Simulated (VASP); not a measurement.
# GaN (P1) in VASP: single point with PBE

Aim: the single point of GaN with PBE.

Everything below comes from runs of VASP 6.6.1. Logs are shortened: lines on timing, memory, paths and dates and some standing lists are left out, and cuts for length are marked.

**1. The cell of the first run**

The typed cell holds 4 atoms: a = 3.218 Å, b = 3.218 Å, c = 5.243 Å, α = 90.00°, β = 90.00°, γ = 120.00°.

**2. Single point, PBE (atoms moved at random)**

Input file INCAR:

```
SYSTEM = GaN
PREC = Accurate
ENCUT = 520
EDIFF = 1E-6
ISMEAR = 0
SIGMA = 0.05
LREAL = .FALSE.
LASPH = .TRUE.
NELM = 60
ALGO = Normal
ISIF = 2
LWAVE = .FALSE.
LCHARG = .TRUE.
GGA = PE
LELF = .TRUE.
LVHAR = .TRUE.
NBANDS = 26
```

Input file KPOINTS:

```
Automatic mesh
0
G
  12 12 4
  0 0 0
```

Input file POSCAR:

```
GaN
1.0
    3.2184289164      0.0000000000      0.0000000000
   -1.6092144582      2.7872412019      0.0000000000
    0.0000000000      0.0000000000      5.2430304702
Ga N
2 2
Direct
    0.3750108561      0.6179953035      1.0578211121
    0.6134899824      0.2993277503      0.5015729218
    0.3625008021      0.6786824378      0.3495802941
    0.6489983594      0.4039945085      0.8410256720
```

Potentials or basis: VASP PAW PBE potentials, release 64 (Ga_d, N).

On the command line:

```sh
$ cat potpaw_PBE.64/Ga_d/POTCAR potpaw_PBE.64/N/POTCAR > POTCAR
$ mpirun -np 1 vasp_std > vasp.out
```

OUTCAR:

```text
SYSTEM = GaN
   PREC = Accurate
   ENCUT = 520
   EDIFF = 1E-6
   ISMEAR = 0
   LREAL = .FALSE.
   LASPH = .TRUE.
   NELM = 60
   ISIF = 2
   GGA = PE

 ion  position               nearest neighbor table
   1  0.375  0.618  0.058-   3 1.55   4 1.78   2 2.80
   2  0.613  0.299  0.502-   4 1.80   3 1.91   3 1.94   3 2.23   1 2.80
   3  0.363  0.679  0.350-   1 1.55   2 1.91   2 1.94   2 2.23
   4  0.649  0.404  0.841-   1 1.78   2 1.80

  LATTYP: Found a hexagonal cell.
 ALAT       =     3.2184289164
 C/A-ratio  =     1.6290651763

  Lattice vectors:

 A1 = (   3.2184289164,   0.0000000000,   0.0000000000)
 A2 = (  -1.6092144582,   2.7872412019,   0.0000000000)
 A3 = (   0.0000000000,   0.0000000000,   5.2430304702)

Analysis of symmetry for initial positions (statically):
=====================================================================
 Subroutine PRICEL returns:
 Original cell was already a primitive cell.

 Routine SETGRP: Setting up the symmetry group for a
 hexagonal supercell.

 Subroutine GETGRP returns: Found  1 space group operations
 (whereof  1 operations were pure point group operations)
 out of a pool of 24 trial point group operations.

The static configuration has the point symmetry C_1 .

Analysis of symmetry for dynamics (positions and initial velocities):
=====================================================================
 Subroutine PRICEL returns:
 Original cell was already a primitive cell.

 Routine SETGRP: Setting up the symmetry group for a
 hexagonal supercell.

 Subroutine GETGRP returns: Found  1 space group operations
 (whereof  1 operations were pure point group operations)
 out of a pool of 24 trial point group operations.

The dynamic configuration has the point symmetry C_1 .

 Subroutine INISYM returns: Found  1 space group operations
 (whereof  1 operations are pure point group operations),
 and found     1 'primitive' translations

----------------------------------------------------------------------------------------

                                     Primitive cell

  volume of cell :      47.0328

  direct lattice vectors                    reciprocal lattice vectors
     3.218428916  0.000000000  0.000000000     0.310710606  0.179388852  0.000000000
    -1.609214458  2.787241202  0.000000000     0.000000000  0.358777704  0.000000000
     0.000000000  0.000000000  5.243030470     0.000000000  0.000000000  0.190729389

  length of vectors
     3.218428916  3.218428916  5.243030470     0.358777704  0.358777704  0.190729389

  position of ions in fractional coordinates (direct lattice)
     0.375010856  0.617995304  0.057821112
     0.613489982  0.299327750  0.501572922
     0.362500802  0.678682438  0.349580294
     0.648998359  0.403994508  0.841025672

  ion indices of the primitive-cell ions
   primitive index   ion index
                 1           1
                 2           2
                 3           3
                 4           4

----------------------------------------------------------------------------------------

 KPOINTS: Automatic mesh

Automatic generation of k-mesh.
 Grid dimensions read from file:
 generate k-points for:   12   12    4

 Generating k-lattice:

  Cartesian coordinates                     Fractional coordinates (reciprocal lattice)
     0.025892551  0.014949071  0.000000000     0.083333333 -0.000000000  0.000000000
     0.000000000  0.029898142  0.000000000     0.000000000  0.083333333  0.000000000
     0.000000000  0.000000000  0.047682347     0.000000000  0.000000000  0.250000000

  Length of vectors
     0.029898142  0.029898142  0.047682347

  Shift w.r.t. Gamma in fractional coordinates (k-lattice)
     0.000000000  0.000000000  0.000000000

 Subroutine IBZKPT returns following result:
 ===========================================

 Found    292 irreducible k-points:

 Following reciprocal coordinates:
            Coordinates               Weight
  0.000000  0.000000  0.000000      1.000000
  0.083333  0.000000  0.000000      2.000000
  0.000000  0.083333  0.000000      2.000000
 -0.083333  0.083333  0.000000      2.000000
  0.166667  0.000000  0.000000      2.000000
  0.000000  0.166667  0.000000      2.000000
[... 16 lines left out ...]
  0.166667  0.083333  0.000000      2.000000
 -0.083333  0.250000  0.000000      2.000000
 [... further k-points ...]
   k-points           NKPTS =    292   k-points in BZ     NKDIM =    292   number of bands    NBANDS=     26
   number of dos      NEDOS =    301   number of ions     NIONS =      4
   total plane-waves  NPLWV =  23040
   dimension x,y,z NGX =    24 NGY =   24 NGZ =   40
   dimension x,y,z NGXF=    48 NGYF=   48 NGZF=   80
   ions per type =               2   2
   NGX,Y,Z   is equivalent  to a cutoff of  12.40, 12.40, 12.68 a.u.
   NGXF,Y,Z  is equivalent  to a cutoff of  24.79, 24.79, 25.37 a.u.
 SYSTEM =  GaN
   PREC   = accura    normal or accurate (medium, high low for compatibility)
   ISTART =      0    job   : 0-new  1-cont  2-samecut
   ICHARG =      2    charge: 1-file 2-atom 10-const
   ISPIN  =      1    spin polarized calculation?
   LNONCOLLINEAR =      F non collinear calculations
   LSORBIT =      F    spin-orbit coupling
   LASPH  =      T    aspherical Exc in radial PAW
   ENCUT  =  520.0 eV  38.22 Ry    6.18 a.u.   5.98  5.98  9.75*2*pi/ulx,y,z
   NELM   =     60;   NELMIN=  2; NELMDL= -5     # of ELM steps
   EDIFF  = 0.1E-05   stopping-criterion for ELM
   LREAL  =      F    real-space projection
   EDIFFG = 0.1E-04   stopping-criterion for IOM
   NSW    =      0    number of steps for IOM
   IBRION =     -1    ionic relax: 0-MD 1-quasi-New 2-CG
   NFREE  =      0    steps in history (QN), initial steepest desc. (CG)
   ISIF   =      2    stress and relaxation
   ISYM   =      2    0-nonsym 1-usesym 2-fastsym
   POTIM  = 0.5000    time-step for ionic-motion
   TEBEG  =    0.0;   TEEND  =   0.0 temperature during run
   PSTRESS=    0.0 pullay stress
   NELECT =      36.0000    total number of electrons
   NUPDOWN=      -1.0000    fix difference up-down
   EMIN   =  10.00;   EMAX   =-10.00  energy-range for DOS
   EFERMI =   0.00;   METHOD = LEGACY
   ISMEAR =     0;   SIGMA  =   0.05  broadening in eV -4-tet -1-fermi 0-gaus
   EFERMI_NEDOS =   21; number of points for ismear=-14 and -15
   IALGO  =     38    algorithm
   IMIX   =      4    mixing-type and parameters
     AMIX     =   0.40;   BMIX     =  1.00
     AMIX_MAG =   1.60;   BMIX_MAG =  1.00
  volume/ion in A,a.u.               =      11.76        79.35
  Fermi-wavevector in a.u.,A,eV,Ry     =   1.497529  2.829920 30.512351  2.242595
  Thomas-Fermi vector in A             =   2.609406
   LORBIT       =      0    0 simple, 1 ext, 2 COOP (PROOUT), +10 PAW based schemes
   GGA     = PE    functional components
   LHFCALC =     F    Hartree Fock is set to
   AEXX    =    0.0000 exact exchange contribution
   IVDW    =     0    specifies the selected vdW correction
   LEPSILON=     F    determine dielectric tensor
   LRPA    =     F    only Hartree local field effects (RPA)
 non-spin polarized calculation
 Gauss-broadening in eV      SIGMA  =   0.05
  energy-cutoff  :      520.00
  volume of cell :       47.03
 maximum number of plane-waves:      1290
   NGX = 11   NGY = 11   NGZ = 19

 number of electron      36.0000003 magnetization

 Free energy of the ion-electron system (eV)
  ---------------------------------------------------
  ext. energy  EPLUGINS =         0.00000000
  ---------------------------------------------------
  free energy    TOTEN  =       -20.81251782 eV

  energy without entropy =      -20.81251777  energy(sigma->0) =      -20.81251780

 E-fermi :   6.3166     XC(G=0): -11.4945

 val. band max:        6.1744967396   @ k =   0.0000   0.0000   0.5000
 cond. band min:       6.4556187877   @ k =   0.0000   0.0000   0.0000
 fundamental gap:      0.2811220481
 Fermi energy:         6.3165891606

 k-point     1 :       0.0000    0.0000    0.0000
  band No.  band energies     occupation
      1     -12.5251      2.00000
      2      -9.8924      2.00000
      3      -9.0913      2.00000
      4      -9.0231      2.00000
      5      -8.8840      2.00000
      6      -8.7649      2.00000
[... 18 lines left out ...]
     25      16.6455      0.00000
     26      18.5441      0.00000

 k-point     2 :       0.0833    0.0000    0.0000
  band No.  band energies     occupation
      1     -12.4886      2.00000
      2      -9.8811      2.00000
      3      -9.0868      2.00000
      4      -9.0261      2.00000
      5      -8.8750      2.00000
      6      -8.7675      2.00000
[... 18 lines left out ...]
     25      16.7457      0.00000
     26      18.3663      0.00000

 k-point     3 :       0.0000    0.0833    0.0000
  band No.  band energies     occupation
      1     -12.4858      2.00000
      2      -9.8823      2.00000
      3      -9.0867      2.00000
      4      -9.0153      2.00000
      5      -8.8804      2.00000
      6      -8.7713      2.00000
[... 18 lines left out ...]
     25      16.6953      0.00000
     26      18.2522      0.00000

 k-point     4 :      -0.0833    0.0833    0.0000
  band No.  band energies     occupation
      1     -12.4844      2.00000
      2      -9.8849      2.00000
      3      -9.0900      2.00000
      4      -9.0164      2.00000
      5      -8.8709      2.00000
      6      -8.7711      2.00000
[... 18 lines left out ...]
     25      16.5138      0.00000
     26      17.9582      0.00000

 k-point     5 :       0.1667    0.0000    0.0000
  band No.  band energies     occupation
      1     -12.3893      2.00000
      2      -9.8515      2.00000
      3      -9.0774      2.00000
      4      -9.0307      2.00000
      5      -8.8567      2.00000
      6      -8.7848      2.00000
[... 18 lines left out ...]
     25      16.7827      0.00000
     26      17.8753      0.00000

 k-point     6 :       0.0000    0.1667    0.0000
  band No.  band energies     occupation
      1     -12.3788      2.00000
      2      -9.8555      2.00000
      3      -9.0769      2.00000
      4      -8.9966      2.00000
      5      -8.8709      2.00000
      6      -8.7851      2.00000
[... 427 lines left out ...]
 k-point    21 :      -0.0833    0.1667    0.0000
  band No.  band energies     occupation
      1     -12.4077      2.00000
      2      -9.8697      2.00000
      3      -9.0870      2.00000
      4      -8.9921      2.00000
      5      -8.8639      2.00000
      6      -8.7802      2.00000
[... 18 lines left out ...]
     25      16.2365      0.00000
     26      18.0204      0.00000

 k-point    22 :      -0.1667    0.0833    0.0000
  band No.  band energies     occupation
      1     -12.4153      2.00000
      2      -9.8669      2.00000
      3      -9.0845      2.00000
      4      -9.0217      2.00000
      5      -8.8525      2.00000
      6      -8.7814      2.00000
[... 18 lines left out ...]
     25      16.4056      0.00000
     26      18.0713      0.00000

 k-point    23 :       0.1667    0.0833    0.0000
  band No.  band energies     occupation
      1     -12.3032      2.00000
      2      -9.8235      2.00000
      3      -9.0682      2.00000
      4      -9.0240      2.00000
      5      -8.8592      2.00000
      6      -8.7891      2.00000
[... 18 lines left out ...]
     25      16.5543      0.00000
     26      17.9045      0.00000

 k-point    24 :      -0.0833    0.2500    0.0000
  band No.  band energies     occupation
      1     -12.2806      2.00000
      2      -9.8409      2.00000
      3      -9.0799      2.00000
      4      -8.9679      2.00000
      5      -8.8604      2.00000
      6      -8.7871      2.00000
[... 18 lines left out ...]
     25      16.2331      0.00000
     26      18.0023      0.00000

 [... further k-points ...]

------------------------ aborting loop because EDIFF is reached ----------------------------------------

  FORCE on cell =-STRESS in cart. coord.  units (eV):
  Direction    XX          YY          ZZ          XY          YZ          ZX
  --------------------------------------------------------------------------------------
  -------------------------------------------------------------------------------------
  Total        1.7519145      1.3509535     20.5949523     -1.6036913      2.9890376     -2.5126649
  in kB       59.6791508     46.0203719    701.5692013    -54.6299121    101.8218798    -85.5941915
  external PRESSURE =     269.0895747 kB  Pullay stress =       0.0000000 kB

 VOLUME and BASIS-vectors are now :
 -----------------------------------------------------------------------------
  energy-cutoff  :      520.00
  volume of cell :       47.03
      direct lattice vectors                 reciprocal lattice vectors
     3.218428916  0.000000000  0.000000000     0.310710606  0.179388852  0.000000000
    -1.609214458  2.787241202  0.000000000     0.000000000  0.358777704  0.000000000
     0.000000000  0.000000000  5.243030470     0.000000000  0.000000000  0.190729389

 POSITION                                       TOTAL-FORCE (eV/Angst)
 -----------------------------------------------------------------------------------
      0.21246      1.72250      0.30316        -1.160200     -0.098084    -14.658835
      1.49279      0.83430      2.62976         0.799791      0.427564      0.876043
      0.07454      1.89165      1.83286        -1.960046      0.749874     11.828419
      1.43864      1.12603      4.40952         2.320455     -1.079355      1.954373
 -----------------------------------------------------------------------------------
    total drift:                                0.000525     -0.000119     -0.000962

  FREE ENERGIE OF THE ION-ELECTRON SYSTEM (eV)
  ---------------------------------------------------
  free  energy   TOTEN  =       -20.8125178171 eV

  energy  without entropy=      -20.8125177731  energy(sigma->0) =      -20.81251780
```

Wall time 7.7 min (1 thread of AMD EPYC 7R13, shared host); peak memory 0.36 GiB.

Results:

* Free energy: -20.8125 eV
* Pressure: 26.9 GPa
* Largest force: 14.705 eV/Å
* Band gap on the k mesh: 0.28 eV, indirect (least direct gap 0.30 eV)

Forces on the atoms (eV/Å):
```
Ga   -1.160  -0.098 -14.659
Ga    0.800   0.428   0.876
N    -1.960   0.750  11.828
N     2.320  -1.079   1.954
```

Levels at points of the mesh, in eV from the valence-band top:
```
           k point  band 16  band 17  band 18  band 19  band 20  band 21
(0.00, 0.00, 0.00)    -2.21    -0.31    -0.02     0.28     3.50     7.22
(0.50, 0.00, 0.00)    -4.31    -3.81    -0.77     2.79     3.02     4.44
(0.00, 0.50, 0.00)    -3.95    -3.72    -0.92     3.03     3.39     4.24
(0.50, 0.50, 0.00)    -4.40    -4.04    -0.68     3.24     4.96     5.28
(0.00, 0.00, 0.50)    -2.54    -0.66     0.00     2.05     3.44     7.04
(0.50, 0.00, 0.50)    -4.01    -3.01    -0.98     2.29     2.93     5.20
(0.00, 0.50, 0.50)    -3.66    -2.92    -1.26     2.48     3.00     5.38
(0.50, 0.50, 0.50)    -3.48    -2.64    -1.16     2.16     2.58     6.28
```

Caveat: the cell differs from its parent crystal (atoms moved at random); forces of over 1 eV/Å act on the atoms, so gaps and moduli don't describe the material at rest.
